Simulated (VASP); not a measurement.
# In (I4/mmm) in VASP: notebook

In is run at these levels: PBE; tasks: single point.

Everything below comes from runs of VASP 6.6.1. Logs are shortened: lines on timing, memory, paths and dates and some standing lists are left out, and cuts for length are marked.

### Step 1. The cell of the first run

It takes space group I4/mmm (No. 139, tetragonal). The conventional cell has a = 3.255 Å, b = 3.255 Å, c = 4.879 Å, α = 90.00°, β = 90.00°, γ = 90.00°. Within 4.3 Å of In (site symmetry 4/mmm) lie 12 In at 3.25 to 3.35 Å.

### Step 2. Single point, PBE (25.84 Å³/atom)

Input file INCAR:

```
SYSTEM = In
ALGO     = Fast           ! electronic algorithm
EDIFF    = 1E-7           ! SCF threshold, eV
ENCUT    = 520            ! plane-wave cutoff, eV
GGA      = PE             ! functional
ISIF     = 2              ! what is computed and relaxed
ISMEAR   = 0              ! smearing method
LASPH    = .True.         ! aspherical terms in the spheres
LCHARG   = .False.        ! write CHGCAR
LREAL    = .False.        ! projectors in reciprocal space
LWAVE    = .False.        ! write WAVECAR
NBANDS   = 12             ! bands
NELM     = 80             ! most SCF steps
PREC     = Accurate       ! precision mode
SIGMA    = 0.15           ! smearing width, eV
```

Input file KPOINTS:

```
k-points
0
Gamma
  20 20 20
  0 0 0
```

Input file POSCAR:

```
In
1.0
   -1.6274551432      1.6274551432      2.4393925141
    1.6274551432     -1.6274551432      2.4393925141
    1.6274551432      1.6274551432     -2.4393925141
In
1
Direct
    0.0000000000      0.0000000000      0.0000000000
```

Potentials or basis: VASP PAW PBE potentials, release 64 (In_d).

Launch:

```bash
cat potpaw_PBE.64/In_d/POTCAR > POTCAR
mpirun -np 1 vasp_std > vasp.out
```

OUTCAR:

```text
SYSTEM = In
   EDIFF = 1E-7
   ENCUT = 520
   GGA = PE
   ISIF = 2
   ISMEAR = 0
   LASPH = .True.
   LREAL = .False.
   NELM = 80
   PREC = Accurate

 ion  position               nearest neighbor table
   1  0.000  0.000  0.000-

  LATTYP: Found a body centered tetragonal cell.
 ALAT       =     3.2549102864
 C/A-ratio  =     1.4989000000

  Lattice vectors:

 A1 = (  -1.6274551432,   1.6274551432,   2.4393925141)
 A2 = (   1.6274551432,  -1.6274551432,   2.4393925141)
 A3 = (   1.6274551432,   1.6274551432,  -2.4393925141)

Analysis of symmetry for initial positions (statically):
=====================================================================
 Subroutine PRICEL returns:
 Original cell was already a primitive cell.

 Routine SETGRP: Setting up the symmetry group for a
 body centered tetragonal supercell.

 Subroutine GETGRP returns: Found 16 space group operations
 (whereof 16 operations were pure point group operations)
 out of a pool of 16 trial point group operations.

The static configuration has the point symmetry D_4h.

Analysis of symmetry for dynamics (positions and initial velocities):
=====================================================================
 Subroutine PRICEL returns:
 Original cell was already a primitive cell.

 Routine SETGRP: Setting up the symmetry group for a
 body centered tetragonal supercell.

 Subroutine GETGRP returns: Found 16 space group operations
 (whereof 16 operations were pure point group operations)
 out of a pool of 16 trial point group operations.

The dynamic configuration has the point symmetry D_4h.

 Subroutine INISYM returns: Found 16 space group operations
 (whereof 16 operations are pure point group operations),
 and found     1 'primitive' translations

----------------------------------------------------------------------------------------

                                     Primitive cell

  volume of cell :      25.8440

  direct lattice vectors                    reciprocal lattice vectors
    -1.627455143  1.627455143  2.439392514     0.000000000  0.307228130  0.204969064
     1.627455143 -1.627455143  2.439392514     0.307228130  0.000000000  0.204969064
     1.627455143  1.627455143 -2.439392514     0.307228130  0.307228130  0.000000000

  length of vectors
     3.353782391  3.353782391  3.353782391     0.369325657  0.369325657  0.434486188

  position of ions in fractional coordinates (direct lattice)
     0.000000000  0.000000000  0.000000000

  ion indices of the primitive-cell ions
   primitive index   ion index
                 1           1

----------------------------------------------------------------------------------------

 KPOINTS: k-points

Automatic generation of k-mesh.
 Grid dimensions read from file:
 generate k-points for:   20   20   20

 Generating k-lattice:

  Cartesian coordinates                     Fractional coordinates (reciprocal lattice)
     0.000000000  0.015361406  0.010248453     0.050000000  0.000000000  0.000000000
     0.015361406  0.000000000  0.010248453     0.000000000  0.050000000  0.000000000
     0.015361406  0.015361406  0.000000000     0.000000000  0.000000000  0.050000000

  Length of vectors
     0.018466283  0.018466283  0.021724309

  Shift w.r.t. Gamma in fractional coordinates (k-lattice)
     0.000000000  0.000000000  0.000000000

 Subroutine IBZKPT returns following result:
 ===========================================

 Found    641 irreducible k-points:

 Following reciprocal coordinates:
            Coordinates               Weight
  0.000000  0.000000  0.000000      1.000000
  0.050000 -0.000000  0.000000      8.000000
  0.100000 -0.000000  0.000000      8.000000
  0.150000 -0.000000  0.000000      8.000000
  0.200000 -0.000000  0.000000      8.000000
  0.250000 -0.000000  0.000000      8.000000
[... 16 lines left out ...]
 -0.400000  0.050000 -0.000000     16.000000
 -0.350000  0.050000 -0.000000     16.000000
 [... further k-points ...]
   k-points           NKPTS =    641   k-points in BZ     NKDIM =    641   number of bands    NBANDS=     12
   number of dos      NEDOS =    301   number of ions     NIONS =      1
   total plane-waves  NPLWV =  21952
   dimension x,y,z NGX =    28 NGY =   28 NGZ =   28
   dimension x,y,z NGXF=    56 NGYF=   56 NGZF=   56
   ions per type =               1
   NGX,Y,Z   is equivalent  to a cutoff of  13.88, 13.88, 13.88 a.u.
   NGXF,Y,Z  is equivalent  to a cutoff of  27.76, 27.76, 27.76 a.u.
 SYSTEM =  In
   PREC   = accura    normal or accurate (medium, high low for compatibility)
   ISTART =      0    job   : 0-new  1-cont  2-samecut
   ICHARG =      2    charge: 1-file 2-atom 10-const
   ISPIN  =      1    spin polarized calculation?
   LNONCOLLINEAR =      F non collinear calculations
   LSORBIT =      F    spin-orbit coupling
   LASPH  =      T    aspherical Exc in radial PAW
   ENCUT  =  520.0 eV  38.22 Ry    6.18 a.u.   6.24  6.24  6.24*2*pi/ulx,y,z
   NELM   =     80;   NELMIN=  2; NELMDL= -5     # of ELM steps
   EDIFF  = 0.1E-06   stopping-criterion for ELM
   LREAL  =      F    real-space projection
   EDIFFG = 0.1E-05   stopping-criterion for IOM
   NSW    =      0    number of steps for IOM
   IBRION =     -1    ionic relax: 0-MD 1-quasi-New 2-CG
   NFREE  =      0    steps in history (QN), initial steepest desc. (CG)
   ISIF   =      2    stress and relaxation
   ISYM   =      2    0-nonsym 1-usesym 2-fastsym
   POTIM  = 0.5000    time-step for ionic-motion
   TEBEG  =    0.0;   TEEND  =   0.0 temperature during run
   PSTRESS=    0.0 pullay stress
   NELECT =      13.0000    total number of electrons
   NUPDOWN=      -1.0000    fix difference up-down
   EMIN   =  10.00;   EMAX   =-10.00  energy-range for DOS
   EFERMI =   0.00;   METHOD = LEGACY
   ISMEAR =     0;   SIGMA  =   0.15  broadening in eV -4-tet -1-fermi 0-gaus
   EFERMI_NEDOS =   21; number of points for ismear=-14 and -15
   IALGO  =     68    algorithm
   IMIX   =      4    mixing-type and parameters
     AMIX     =   0.40;   BMIX     =  1.00
     AMIX_MAG =   1.60;   BMIX_MAG =  1.00
  volume/ion in A,a.u.               =      25.84       174.40
  Fermi-wavevector in a.u.,A,eV,Ry     =   1.301975  2.460376 23.063771  1.695139
  Thomas-Fermi vector in A             =   2.433074
   LORBIT       =      0    0 simple, 1 ext, 2 COOP (PROOUT), +10 PAW based schemes
   GGA     = PE    functional components
   LHFCALC =     F    Hartree Fock is set to
   AEXX    =    0.0000 exact exchange contribution
   IVDW    =     0    specifies the selected vdW correction
   LEPSILON=     F    determine dielectric tensor
   LRPA    =     F    only Hartree local field effects (RPA)
 non-spin polarized calculation
 RMM-DIIS sequential band-by-band and
 Gauss-broadening in eV      SIGMA  =   0.15
  energy-cutoff  :      520.00
  volume of cell :       25.84
 maximum number of plane-waves:       712
 NGX is ok and might be reduce to    28

 number of electron      13.0000005 magnetization

 Free energy of the ion-electron system (eV)
  ---------------------------------------------------
  ext. energy  EPLUGINS =         0.00000000
  ---------------------------------------------------
  free energy    TOTEN  =        -2.54955179 eV

  energy without entropy =       -2.54435998  energy(sigma->0) =       -2.54695589

 E-fermi :   7.6742     XC(G=0): -10.3111

 val. band max:        7.6716579803   @ k =   0.4000   0.3000   0.1500
 cond. band min:       7.6880258625   @ k =   0.2500   0.1500   0.1500
 fundamental gap:      0.0163678822
 Fermi energy:         7.6742142162

 k-point     1 :       0.0000    0.0000    0.0000
  band No.  band energies     occupation
      1      -7.0413      2.00000
      2      -6.9563      2.00000
      3      -6.9563      2.00000
      4      -6.8519      2.00000
      5      -6.7676      2.00000
      6      -1.9660      2.00000
      7      18.3171      0.00000
      8      18.3171      0.00000
      9      18.4649      0.00000
     10      19.2439      0.00000
     11      21.7622      0.00000
     12      21.8202      0.00000

 k-point     2 :       0.0500   -0.0000    0.0000
  band No.  band energies     occupation
      1      -7.0373      2.00000
      2      -6.9562      2.00000
      3      -6.9520      2.00000
      4      -6.8516      2.00000
      5      -6.7691      2.00000
      6      -1.9108      2.00000
      7      17.5745      0.00000
      8      18.2373      0.00000
      9      18.2823      0.00000
     10      19.1217      0.00000
     11      21.9460      0.00000
     12      21.9782      0.00000

 k-point     3 :       0.1000   -0.0000    0.0000
  band No.  band energies     occupation
      1      -7.0276      2.00000
      2      -6.9561      2.00000
      3      -6.9404      2.00000
      4      -6.8489      2.00000
      5      -6.7727      2.00000
      6      -1.7443      2.00000
      7      15.9772      0.00000
      8      17.9287      0.00000
      9      18.0353      0.00000
     10      19.0644      0.00000
     11      22.2957      0.00000
     12      22.4153      0.00000
[... 286 lines left out ...]
 k-point    23 :      -0.4000    0.0500   -0.0000
  band No.  band energies     occupation
      1      -7.0402      2.00000
      2      -6.9933      2.00000
      3      -6.9302      2.00000
      4      -6.7074      2.00000
      5      -6.6628      2.00000
      6       1.4442      2.00000
      7       6.8179      2.00000
      8      15.3198      0.00000
      9      16.6316      0.00000
     10      18.4581      0.00000
     11      20.1661      0.00000
     12      21.4064      0.00000

 k-point    24 :      -0.3500    0.0500   -0.0000
  band No.  band energies     occupation
      1      -7.0294      2.00000
      2      -6.9842      2.00000
      3      -6.9202      2.00000
      4      -6.7366      2.00000
      5      -6.6941      2.00000
      6       0.6230      2.00000
      7       8.2474      0.00000
      8      15.4886      0.00000
      9      16.8245      0.00000
     10      18.7635      0.00000
     11      20.5082      0.00000
     12      21.3342      0.00000

 [... further k-points ...]

------------------------ aborting loop because EDIFF is reached ----------------------------------------

  FORCE on cell =-STRESS in cart. coord.  units (eV):
  Direction    XX          YY          ZZ          XY          YZ          ZX
  --------------------------------------------------------------------------------------
  -------------------------------------------------------------------------------------
  Total        0.4206809      0.4206809      0.3972457      0.0000000      0.0000000      0.0000000
  in kB       26.0797660     26.0797660     24.6269175      0.0000000      0.0000000      0.0000000
  external PRESSURE =      25.5954832 kB  Pullay stress =       0.0000000 kB

 VOLUME and BASIS-vectors are now :
 -----------------------------------------------------------------------------
  energy-cutoff  :      520.00
  volume of cell :       25.84
      direct lattice vectors                 reciprocal lattice vectors
    -1.627455143  1.627455143  2.439392514     0.000000000  0.307228130  0.204969064
     1.627455143 -1.627455143  2.439392514     0.307228130  0.000000000  0.204969064
     1.627455143  1.627455143 -2.439392514     0.307228130  0.307228130  0.000000000

 POSITION                                       TOTAL-FORCE (eV/Angst)
 -----------------------------------------------------------------------------------
      0.00000      0.00000      0.00000        -0.000000      0.000000      0.000000
 -----------------------------------------------------------------------------------
    total drift:                                0.000000     -0.000000     -0.000000

  FREE ENERGIE OF THE ION-ELECTRON SYSTEM (eV)
  ---------------------------------------------------
  free  energy   TOTEN  =        -2.5495517892 eV

  energy  without entropy=       -2.5443599813  energy(sigma->0) =       -2.54695589
```

Wall time 3.6 min (1 thread of Intel Xeon Platinum 8488C (Sapphire Rapids), shared host); peak memory 0.31 GiB.

What came out:

* Free energy: -2.5496 eV
* Pressure: 2.6 GPa
* Band gap on the k mesh: zero (an odd number of electrons rules out a gap without spin polarisation)

Stress tensor (GPa, compression positive):
```
2.61 0.00 0.00
0.00 2.61 0.00
0.00 0.00 2.46
```

Caveat: spin-orbit coupling is left out, which moves the levels of the heavy elements.

### Step 3. Single point, PBE (27.49 Å³/atom)

This run uses another cell than the first one, of 27.49 Å³/atom.

Input file INCAR:

```
PREC     = Accurate       # precision mode
ENCUT    = 520            # plane-wave cutoff, eV
EDIFF    = 1E-6           # SCF threshold, eV
ISMEAR   = 0              # smearing method
SIGMA    = 0.15           # smearing width, eV
LREAL    = False          # projectors in reciprocal space
LASPH    = True           # aspherical terms in the spheres
NELM     = 100            # most SCF steps
ALGO     = Fast           # electronic algorithm
ISIF     = 2              # what is computed and relaxed
LWAVE    = False          # write WAVECAR
LCHARG   = False          # write CHGCAR
GGA      = PE             # functional
NBANDS   = 12             # bands
```

Input file KPOINTS:

```
Automatic mesh
0
Gamma
  20 20 20
```

Input file POSCAR:

```
In
1.0
   -1.6613707214      1.6613707214      2.4902285744
    1.6613707214     -1.6613707214      2.4902285744
    1.6613707214      1.6613707214     -2.4902285744
In
1
Direct
    0.0000000000      0.0000000000      0.0000000000
```

Potentials or basis: VASP PAW PBE potentials, release 64 (In_d).

Launch:

```bash
cat potpaw_PBE.64/In_d/POTCAR > POTCAR
mpirun -np 1 vasp_std > vasp.out
```

Run time: 2.8 min. Hardware: 1 thread of Intel Xeon Platinum 8488C (Sapphire Rapids), shared host; peak memory 0.32 GiB.

It converged, with:

```
Free energy            : -2.5627 eV
Pressure               : 0.0 GPa
Band gap on the k mesh : zero (an odd number of electrons rules out a gap without spin polarisation)
```

Stress tensor (GPa, compression positive):
```
 0.03  0.00  0.00
 0.00  0.03  0.00
 0.00  0.00 -0.08
```

Levels at points of the mesh, in eV from the Fermi level:
| k point | band 2 | band 3 | band 4 | band 5 | band 6 | band 7 | band 8 | band 9 | band 10 | band 11 |
| --- | --- | --- | --- | --- | --- | --- | --- | --- | --- | --- |
| (0.00, 0.00, 0.00) | -14.56 | -14.56 | -14.48 | -14.40 | -9.21 | 10.10 | 10.10 | 10.23 | 11.45 | 13.53 |
| (0.50, 0.00, 0.00) | -14.61 | -14.55 | -14.32 | -14.29 | -4.29 | -3.16 | 7.43 | 8.63 | 10.90 | 11.31 |
| (0.50, 0.50, 0.00) | -14.69 | -14.32 | -14.29 | -14.23 | -1.86 | -1.86 | 3.53 | 3.87 | 6.84 | 7.21 |
| (0.50, 0.50, 0.50) | -14.69 | -14.31 | -14.28 | -14.28 | -2.82 | -2.41 | 4.46 | 4.46 | 7.73 | 7.85 |

Caveat: spin-orbit coupling is left out, which moves the levels of the heavy elements.

### Step 4. Single point, PBE (29.14 Å³/atom)

This run uses another cell than the first one, of 29.14 Å³/atom.

Input file INCAR:

```
PREC = Accurate ; ENCUT = 520
EDIFF = 1E-6 ; ISMEAR = 0
SIGMA = 0.15 ; LREAL = False
LASPH = True ; NELM = 100
ALGO = Fast ; ISIF = 2
LWAVE = False ; LCHARG = False
GGA = PE ; NBANDS = 12
```

Input file KPOINTS:

```
regular mesh
0
Gamma
  20 20 20
```

Input file POSCAR:

```
In
1.0
   -1.7283476040      1.7283476040      2.4390015770
    1.7283476040     -1.7283476040      2.4390015770
    1.7283476040      1.7283476040     -2.4390015770
In
1
Direct
    0.0000000000      0.0000000000      0.0000000000
```

Launch:

```bash
cat potpaw_PBE.64/In_d/POTCAR > POTCAR
mpirun -np 1 vasp_std > vasp.out
```

Wall time 2.9 min (1 thread of Intel Xeon Platinum 8488C (Sapphire Rapids), shared host); peak memory 0.33 GiB.

Results (log left out):

```
Free energy            : -2.5526 eV
Pressure               : -1.9 GPa
Band gap on the k mesh : zero (an odd number of electrons rules out a gap without spin polarisation)
```

Levels at points of the mesh, in eV from the Fermi level:
| k point | band 2 | band 3 | band 4 | band 5 | band 6 | band 7 | band 8 | band 9 | band 10 | band 11 |
| --- | --- | --- | --- | --- | --- | --- | --- | --- | --- | --- |
| (0.00, 0.00, 0.00) | -14.54 | -14.54 | -14.42 | -14.42 | -8.84 | 9.61 | 9.62 | 9.62 | 11.28 | 13.12 |
| (0.50, 0.00, 0.00) | -14.54 | -14.54 | -14.30 | -14.30 | -4.27 | -2.93 | 7.66 | 7.70 | 10.61 | 11.83 |
| (0.50, 0.50, 0.00) | -14.63 | -14.31 | -14.27 | -14.27 | -2.31 | -1.89 | 3.81 | 3.82 | 6.84 | 7.20 |
| (0.50, 0.50, 0.50) | -14.63 | -14.31 | -14.27 | -14.27 | -2.28 | -1.87 | 3.79 | 3.79 | 6.81 | 7.18 |

Caveat: spin-orbit coupling is left out, which moves the levels of the heavy elements.

### Step 5. The runs side by side

```tsv
cell	further INCAR settings	gap on the mesh (eV)	pressure (GPa)
a = 3.354 Å, angles 121.9, 121.9, 86.7°, 1 atom	ALGO = Fast; EDIFF = 1e-07; NBANDS = 12	none	2.6
a = 3.424 Å, angles 121.9, 121.9, 86.7°, 1 atom	ALGO = Fast; EDIFF = 1e-06; NBANDS = 12	none	0.0
a = 3.453 Å, angles 119.9, 119.9, 90.1°, 1 atom	ALGO = Fast; EDIFF = 1e-06; NBANDS = 12	none	-1.9
```

Alike in all rows: task single point; level PBE; potentials or basis VASP PAW PBE potentials, release 64 (In_d); no spin polarisation; k mesh 20 × 20 × 20; cutoff (eV) 520; smearing gaussian 0.15 eV.

Caveats: spin-orbit coupling is left out, which moves the levels of the heavy elements.

Absolute energies hang on the potentials; compare differences alone.
